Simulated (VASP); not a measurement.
## Mg5Te2: single point with PBE

Mg5Te2:

```xyz
7
Lattice="5.7214 0.0000 0.0000 0.0000 5.6616 0.0000 0.0000 0.0000 8.3239" Properties=species:S:1:pos:R:3 pbc="T T T"
Mg    0.0000    0.0000    2.8182
Mg    0.0000    0.0000    5.5058
Mg    2.8607    2.8308    4.1620
Mg    2.8607    0.0000    0.0000
Mg    0.0000    2.8308    0.0000
Te    2.8607    0.0000    4.1620
Te    0.0000    0.0000    0.0000
```

The cell was generated, and may not be a known phase.

```yaml
Program: VASP 6.6.1
Task: single point
Functional: PBE
Potentials_or_basis: VASP PAW PBE potentials, release 64 (Mg, Te)
Cutoff: 600 eV
k_mesh: 4 × 3 × 2
Occupations: gaussian, width 0.2 eV
Spin: no spin polarisation
```

```json
{"Pressure": "0.3 GPa", "Band gap on the k mesh": "zero (bands 11 and 12 overlap by 1.50 eV)"}
```

Forces on the atoms (eV/Å):
```
Mg   0.000  0.000  0.002
Mg   0.000  0.000 -0.002
Mg   0.000  0.000  0.000
Mg   0.000  0.000  0.000
Mg   0.000  0.000  0.000
Te   0.000  0.000  0.000
Te   0.000  0.000  0.000
```

Stress tensor (GPa, compression positive):
```
0.55 0.00 0.00
0.00 0.11 0.00
0.00 0.00 0.14
```

Levels at points of the mesh, in eV from the Fermi level:
| k point | band 9 | band 10 | band 11 | band 12 | band 13 | band 14 |
| --- | --- | --- | --- | --- | --- | --- |
| (0.00, 0.00, 0.00) | -2.68 | -1.87 | -0.84 | -0.43 | 1.30 | 1.50 |
| (0.50, 0.00, 0.00) | -1.16 | -0.84 | 0.79 | 0.96 | 1.02 | 1.40 |
| (0.00, 0.00, 0.50) | -1.86 | -1.61 | -0.81 | -0.71 | 1.04 | 1.81 |
| (0.50, 0.00, 0.50) | -1.35 | -0.90 | -0.17 | 0.48 | 0.80 | 0.81 |

Wall time 84 s on 1 thread of Intel(R) Xeon(R) Processor (Emerald Rapids) (shared host), peak memory 0.44 GiB.

Caveat: the k points lie up to 0.38 Å⁻¹ apart, too coarse for converged energies and pressures of a metal; spin-orbit coupling is left out, which moves the levels of the heavy elements.
